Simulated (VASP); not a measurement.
FeO (rock salt type): single point with PBE

The system is FeO (rock salt type).

```
Fe O
1.0
     0.00000    2.04624    2.04624
     2.04624    0.00000    2.04624
     2.04624    2.04624    0.00000
Fe O
1 1
Direct
  0.00000 0.00000 0.00000
  0.50000 0.50000 0.50000
```

| Property | Result |
| --- | --- |
| Program | VASP 6.6.1 |
| Task | single point |
| Functional | PBE |
| Potentials or basis | VASP PAW PBE potentials, release 64 (Fe, O) |
| Cutoff | 520 eV |
| k mesh | 46 × 46 × 46 |
| Occupations | fermi-dirac, width 0.0612256 eV |
| Spin | no spin polarisation |
| Dipole correction | no |
| Further INCAR settings | ALGO = Normal; EDIFF = 1e-06; NBANDS = 14 |

| Property | Result |
| --- | --- |
| Pressure | 1.3 GPa |
| Band gap on the k mesh | zero (bands 7 and 8 overlap by 1.09 eV) |

Levels at points of the mesh, in eV from the Fermi level:
| k point | band 5 | band 6 | band 7 | band 8 | band 9 | band 10 |
| --- | --- | --- | --- | --- | --- | --- |
| (0.00, 0.00, 0.00) | -1.69 | -1.69 | -1.69 | -1.06 | -1.06 | 1.87 |
| (0.50, 0.00, 0.00) | -0.39 | -0.39 | -0.08 | 2.16 | 2.16 | 5.33 |
| (0.50, 0.50, 0.00) | -3.23 | -0.45 | 0.03 | 0.03 | 0.29 | 7.81 |

Wall time 7.7 min on 1 thread of AMD EPYC 9R14 (Zen 4), on a shared host, peak memory 0.65 GiB.

Caveat: the run has no spin polarisation; semilocal functionals often make such compounds metallic where correlation or magnetic order opens a gap, which also shifts bond lengths. Spin polarisation is off, so any magnetic state and its effect on volume and gap are missing.
